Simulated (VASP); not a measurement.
# GeS (Pm) in VASP: further runs

The runs below take GeS through single point, with r2SCAN.

Everything below comes from runs of VASP 6.6.1. Logs are shortened: lines on timing, memory, paths and dates and some standing lists are left out, and cuts for length are marked.

## (1) The cell of the first run

The structure is monoclinic, space group Pm (No. 6). Conventional cell: a = 4.363 Å, b = 3.646 Å, c = 10.481 Å, α = 90.00°, β = 90.00°, γ = 90.00°. Ge (site symmetry m) has 6 S at 2.42 to 3.35 Å and 2 Ge at 3.33 Å within 3.4 Å. Within 3.4 Å of Ge (site symmetry m) lie 6 S at 2.45 to 3.31 Å and 2 Ge at 3.33 Å. Within 3.4 Å of Ge (site symmetry m) lie 6 S at 2.45 to 3.31 Å and 2 Ge at 3.33 Å. Within 3.4 Å of Ge (site symmetry m) lie 6 S at 2.45 to 3.32 Å and 2 Ge at 3.33 Å. S (site symmetry m) has 6 Ge at 2.45 to 3.31 Å and 8 S at 3.53 to 3.65 Å within 3.7 Å. S (site symmetry m) has 6 Ge at 2.45 to 3.31 Å and 8 S at 3.53 to 3.65 Å within 3.7 Å. Within 3.7 Å of S (site symmetry m) lie 6 Ge at 2.45 to 3.31 Å and 8 S at 3.49 to 3.65 Å. Within 3.7 Å of S (site symmetry m) lie 6 Ge at 2.42 to 3.35 Å and 8 S at 3.49 to 3.65 Å.

## (2) Single point, r2SCAN (last atom moved by 0.05 Å along z, cell strained by +1.5% along z)

The input, INCAR:

```
  ALGO = Normal
  EDIFF = 1E-6
  EFERMI = MIDGAP
  ENCUT = 400
  GGA_COMPAT = False
  ISIF = 2
  ISMEAR = 0
  KPAR = 8
  LASPH = True
  LCHARG = False
  LMIXTAU = True
  LREAL = False
  LWAVE = False
  METAGGA = R2SCAN
  NBANDS = 56
  NELM = 120
  PREC = Accurate
  SIGMA = 0.03
```

The input, KPOINTS:

```
Automatic mesh
0
Gamma
  2 6 5
  0 0 0
```

The input, POSCAR:

```
GeS
1.0
   10.4810000000      0.0000000000      0.0000000000
    0.0000000000      3.6460000000      0.0000000000
    0.0000000000      0.0000000000      4.3634850000
Ge S
4 4
Direct
    0.8779000000      0.7500000000      0.8723000000
    0.6221000000      0.2500000000      0.3723000000
    0.3779000000      0.7500000000      0.6277000000
    0.1221000000      0.2500000000      0.1277000000
    0.1505000000      0.7500000000      0.4977000000
    0.3495000000      0.2500000000      0.9977000000
    0.6505000000      0.7500000000      0.0023000000
    0.8495000000      0.2500000000      0.5139306100
```

Potentials or basis: VASP PAW PBE potentials, release 64 (Ge_d, S).

Launch:

```console
$ cat potpaw_PBE.64/Ge_d/POTCAR potpaw_PBE.64/S/POTCAR > POTCAR
$ mpirun -np 8 vasp_std > vasp.out
```

OUTCAR:

```text
EDIFF = 1E-6
   EFERMI = MIDGAP
   ENCUT = 400
   ISIF = 2
   ISMEAR = 0
   LASPH = True
   LREAL = False
   METAGGA = R2SCAN
   NELM = 120
   PREC = Accurate

 Found     24 irreducible k-points:

 Following reciprocal coordinates:
            Coordinates               Weight
  0.000000  0.000000  0.000000      1.000000
  0.500000  0.000000  0.000000      1.000000
  0.000000  0.166667  0.000000      2.000000
  0.500000  0.166667  0.000000      2.000000
  0.000000  0.333333  0.000000      2.000000
  0.500000  0.333333  0.000000      2.000000
   k-points           NKPTS =     24   k-points in BZ     NKDIM =     24   number of bands    NBANDS=     56
   number of dos      NEDOS =    301   number of ions     NIONS =      8
   total plane-waves  NPLWV =  47040
   dimension x,y,z NGX =    70 NGY =   24 NGZ =   28
   dimension x,y,z NGXF=   140 NGYF=   48 NGZF=   56
   ions per type =               4   4
   NGX,Y,Z   is equivalent  to a cutoff of  11.10, 10.94, 10.67 a.u.
   NGXF,Y,Z  is equivalent  to a cutoff of  22.21, 21.89, 21.34 a.u.
 SYSTEM =  unknown system
   PREC   = accura    normal or accurate (medium, high low for compatibility)
   ISTART =      0    job   : 0-new  1-cont  2-samecut
   ICHARG =      2    charge: 1-file 2-atom 10-const
   ISPIN  =      1    spin polarized calculation?
   LNONCOLLINEAR =      F non collinear calculations
   LSORBIT =      F    spin-orbit coupling
   LASPH  =      T    aspherical Exc in radial PAW
   ENCUT  =  400.0 eV  29.40 Ry    5.42 a.u.  17.09  5.95  7.12*2*pi/ulx,y,z
   NELM   =    120;   NELMIN=  2; NELMDL= -5     # of ELM steps
   EDIFF  = 0.1E-05   stopping-criterion for ELM
   LREAL  =      F    real-space projection
   EDIFFG = 0.1E-04   stopping-criterion for IOM
   NSW    =      0    number of steps for IOM
   IBRION =     -1    ionic relax: 0-MD 1-quasi-New 2-CG
   NFREE  =      0    steps in history (QN), initial steepest desc. (CG)
   ISIF   =      2    stress and relaxation
   ISYM   =      2    0-nonsym 1-usesym 2-fastsym
   POTIM  = 0.5000    time-step for ionic-motion
   TEBEG  =    0.0;   TEEND  =   0.0 temperature during run

   SCALEE = 1.0000    scale energy and forces
   PSTRESS=    0.0 pullay stress
   NELECT =      80.0000    total number of electrons
   NUPDOWN=      -1.0000    fix difference up-down
   EMIN   =  10.00;   EMAX   =-10.00  energy-range for DOS
   EFERMI =   0.00;   METHOD = MIDGAP
   ISMEAR =     0;   SIGMA  =   0.03  broadening in eV -4-tet -1-fermi 0-gaus
   EFERMI_NEDOS =   21; number of points for ismear=-14 and -15
   IALGO  =     38    algorithm
   IMIX   =      4    mixing-type and parameters
     AMIX     =   0.40;   BMIX     =  1.00
     AMIX_MAG =   1.60;   BMIX_MAG =  1.00
  volume/ion in A,a.u.               =      20.84       140.66
  Fermi-wavevector in a.u.,A,eV,Ry     =   1.281604  2.421880 22.347691  1.642509
  Thomas-Fermi vector in A             =   2.413964
   LORBIT       =      0    0 simple, 1 ext, 2 COOP (PROOUT), +10 PAW based schemes
   METAGGA = R2SCAN    functional components
   LHFCALC =     F    Hartree Fock is set to
   AEXX    =    0.0000 exact exchange contribution
   IVDW    =     0    specifies the selected vdW correction
   LEPSILON=     F    determine dielectric tensor
   LRPA    =     F    only Hartree local field effects (RPA)

   CSHIFT  =0.1000    complex shift for real part using Kramers Kronig

   OMEGAMAX=  -1.0    maximum frequency
 non-spin polarized calculation
 Gauss-broadening in eV      SIGMA  =   0.03
  energy-cutoff  :      400.00
  volume of cell :      166.75
 maximum number of plane-waves:      3066
 NGX is ok and might be reduce to    70
   NGX = 35   NGY = 11   NGZ = 15

 number of electron      80.0000056 magnetization

 Free energy of the ion-electron system (eV)
  ---------------------------------------------------
  ext. energy  EPLUGINS =         0.00000000
  ---------------------------------------------------
  free energy    TOTEN  =       -89.49692134 eV

  energy without entropy =      -89.49692134  energy(sigma->0) =      -89.49692134

 E-fermi :   5.3846     XC(G=0): -10.7111

 val. band max:        4.6924663696   @ k =   0.0000   0.0000   0.0000
 cond. band min:       6.0766492972   @ k =   0.0000   0.0000   0.0000
 fundamental gap:      1.3841829275
 Fermi energy:         5.3845578334

 k-point     1 :       0.0000    0.0000    0.0000
  band No.  band energies     occupation
      1     -20.4488      2.00000
      2     -20.4384      2.00000
      3     -20.4367      2.00000
      4     -20.4272      2.00000
      5     -20.4249      2.00000
      6     -20.4177      2.00000
[... 44 lines left out ...]
     51      11.2286      0.00000
     52      11.4803      0.00000

 k-point     2 :       0.5000    0.0000    0.0000
  band No.  band energies     occupation
      1     -20.4487      2.00000
      2     -20.4384      2.00000
      3     -20.4368      2.00000
      4     -20.4272      2.00000
      5     -20.4249      2.00000
      6     -20.4178      2.00000
[... 44 lines left out ...]
     51      11.0069      0.00000
     52      11.0544      0.00000

 k-point     3 :       0.0000    0.1667    0.0000
  band No.  band energies     occupation
      1     -20.4461      2.00000
      2     -20.4399      2.00000
      3     -20.4343      2.00000
      4     -20.4286      2.00000
      5     -20.4224      2.00000
      6     -20.4190      2.00000
[... 44 lines left out ...]
     51      10.8619      0.00000
     52      11.0826      0.00000

 k-point     4 :       0.5000    0.1667    0.0000
  band No.  band energies     occupation
      1     -20.4460      2.00000
      2     -20.4399      2.00000
      3     -20.4344      2.00000
      4     -20.4286      2.00000
      5     -20.4224      2.00000
      6     -20.4190      2.00000
[... 44 lines left out ...]
     51      10.5823      0.00000
     52      10.6273      0.00000

 k-point     5 :       0.0000    0.3333    0.0000
  band No.  band energies     occupation
      1     -20.4455      2.00000
      2     -20.4381      2.00000
      3     -20.4347      2.00000
      4     -20.4279      2.00000
      5     -20.4220      2.00000
      6     -20.4153      2.00000
[... 44 lines left out ...]
     51       9.9554      0.00000
     52      10.7472      0.00000

 k-point     6 :       0.5000    0.3333    0.0000
  band No.  band energies     occupation
      1     -20.4455      2.00000
      2     -20.4380      2.00000
      3     -20.4346      2.00000
      4     -20.4278      2.00000
      5     -20.4220      2.00000
      6     -20.4153      2.00000
[... 44 lines left out ...]
     51       9.7449      0.00000
     52       9.7802      0.00000

 [... further k-points ...]

 [bands above 52 left out]

------------------------ aborting loop because EDIFF is reached ----------------------------------------

  FORCE on cell =-STRESS in cart. coord.  units (eV):
  Direction    XX          YY          ZZ          XY          YZ          ZX
  --------------------------------------------------------------------------------------
  -------------------------------------------------------------------------------------
  Total        0.1950066     -0.3444933      0.0976626      0.0000000      0.0000000     -0.0622658
  in kB        1.8737303     -3.3100798      0.9383956      0.0000000      0.0000000     -0.5982835
  external PRESSURE =      -0.1659846 kB  Pullay stress =       0.0000000 kB

 VOLUME and BASIS-vectors are now :
 -----------------------------------------------------------------------------
  energy-cutoff  :      400.00
  volume of cell :      166.75
      direct lattice vectors                 reciprocal lattice vectors
    10.481000000  0.000000000  0.000000000     0.095410743  0.000000000  0.000000000
     0.000000000  3.646000000  0.000000000     0.000000000  0.274273176  0.000000000
     0.000000000  0.000000000  4.363485000     0.000000000  0.000000000  0.229174616

 POSITION                                       TOTAL-FORCE (eV/Angst)
 -----------------------------------------------------------------------------------
      9.20127      2.73450      3.80627        -0.138153      0.000000      0.049801
      6.52023      0.91150      1.62453         0.164140      0.000000     -0.213428
      3.96077      2.73450      2.73896        -0.203273      0.000000      0.222823
      1.27973      0.91150      0.55722         0.180255      0.000000      0.217940
      1.57739      2.73450      2.17171         0.110009      0.000000     -0.216254
      3.66311      0.91150      4.35345        -0.086916      0.000000     -0.230741
      6.81789      2.73450      0.01004         0.111417      0.000000      0.303104
      8.90361      0.91150      2.24253        -0.137478      0.000000     -0.133246
 -----------------------------------------------------------------------------------
    total drift:                                0.000893     -0.000000      0.000132

  FREE ENERGIE OF THE ION-ELECTRON SYSTEM (eV)
  ---------------------------------------------------
  free  energy   TOTEN  =       -89.4969213405 eV

  energy  without entropy=      -89.4969213405  energy(sigma->0) =      -89.49692134
```

Wall time 2.7 min (8 MPI ranks of Intel Xeon Platinum 8259CL at 2.50GHz (Skylake/Cascade Lake), shared host); peak memory 0.31 GiB.

Results:

| Item | Value |
| --- | --- |
| Free energy | -89.4969 eV |
| Pressure | 0.0 GPa |
| Largest force | 0.323 eV/Å |
| Band gap on the k mesh | 1.38 eV |

Forces on the atoms (eV/Å):
```
Ge  -0.138  0.000  0.050
Ge   0.164  0.000 -0.213
Ge  -0.203  0.000  0.223
Ge   0.180  0.000  0.218
S    0.110  0.000 -0.216
S   -0.087  0.000 -0.231
S    0.111  0.000  0.303
S   -0.137  0.000 -0.133
```

Stress tensor (GPa, compression positive):
```
 0.19  0.00 -0.06
 0.00 -0.33  0.00
-0.06  0.00  0.09
```

Caveat: the cell differs from its parent crystal (last atom moved by 0.05 Å along z, cell strained by +1.5% along z); the PAW data sets were made with another functional, which shifts forces and pressure a little; an odd mesh through Γ misses points on the zone boundary, where band edges can lie.

## (3) Single point, r2SCAN (last atom moved by 0.05 Å along z, cell strained by +1.5% along z)

INCAR: that of step 2 with these lines changed.

```diff
@@ -1,5 +1,5 @@
   ALGO = Normal
-  EDIFF = 1E-6
+  EDIFF = 1E-7
   EFERMI = MIDGAP
-  ENCUT = 400
+  ENCUT = 650
   GGA_COMPAT = False
@@ -14,3 +14,3 @@
   METAGGA = R2SCAN
-  NBANDS = 56
+  NBANDS = 72
   NELM = 120
```

The input, KPOINTS:

```
Automatic mesh
0
Gamma
  4 10 8
  0 0 0
```

POSCAR is that of step 2.

Potentials or basis: VASP PAW PBE potentials, release 64 (Ge_d, S).

Launch:

```console
$ cat potpaw_PBE.64/Ge_d/POTCAR potpaw_PBE.64/S/POTCAR > POTCAR
$ mpirun -np 8 vasp_std > vasp.out
```

Run time: 32 min. Hardware: 8 MPI ranks of Intel Xeon Platinum 8259CL at 2.50GHz (Skylake/Cascade Lake), shared host; peak memory 1.2 GiB.

The run converged. Its results:

```
Free energy            : -89.5353 eV
Pressure               : 0.1 GPa
Largest force          : 0.307 eV/Å
Band gap on the k mesh : 1.39 eV
```

Forces on the atoms (eV/Å):
```
Ge  -0.124  0.000  0.060
Ge   0.149  0.000 -0.204
Ge  -0.189  0.000  0.215
Ge   0.168  0.000  0.209
S    0.100  0.000 -0.202
S   -0.078  0.000 -0.217
S    0.102  0.000  0.289
S   -0.128  0.000 -0.150
```

Stress tensor (GPa, compression positive):
```
 0.30  0.00 -0.06
 0.00 -0.22  0.00
-0.06  0.00  0.19
```

Levels at points of the mesh, in eV from the valence-band top:
```csv
k point,band 38,band 39,band 40,band 41,band 42,band 43
"(0.00, 0.00, 0.00)",-1.00,-0.83,0.00,1.38,2.77,3.08
"(0.50, 0.00, 0.00)",-1.98,-0.44,-0.41,2.57,2.69,2.84
"(0.00, 0.50, 0.00)",-1.61,-1.22,-1.20,1.74,1.75,1.82
"(0.50, 0.50, 0.00)",-1.61,-1.61,-1.61,1.98,1.99,2.07
"(0.00, 0.00, 0.50)",-1.02,-0.20,-0.18,1.98,1.98,2.84
"(0.50, 0.00, 0.50)",-0.84,-0.24,-0.21,1.96,1.97,2.70
"(0.00, 0.50, 0.50)",-2.21,-1.47,-1.42,3.39,3.40,3.49
"(0.50, 0.50, 0.50)",-1.53,-1.49,-1.49,3.05,3.11,3.15
```

Caveat: the cell differs from its parent crystal (last atom moved by 0.05 Å along z, cell strained by +1.5% along z); the PAW data sets were made with another functional, which shifts forces and pressure a little.
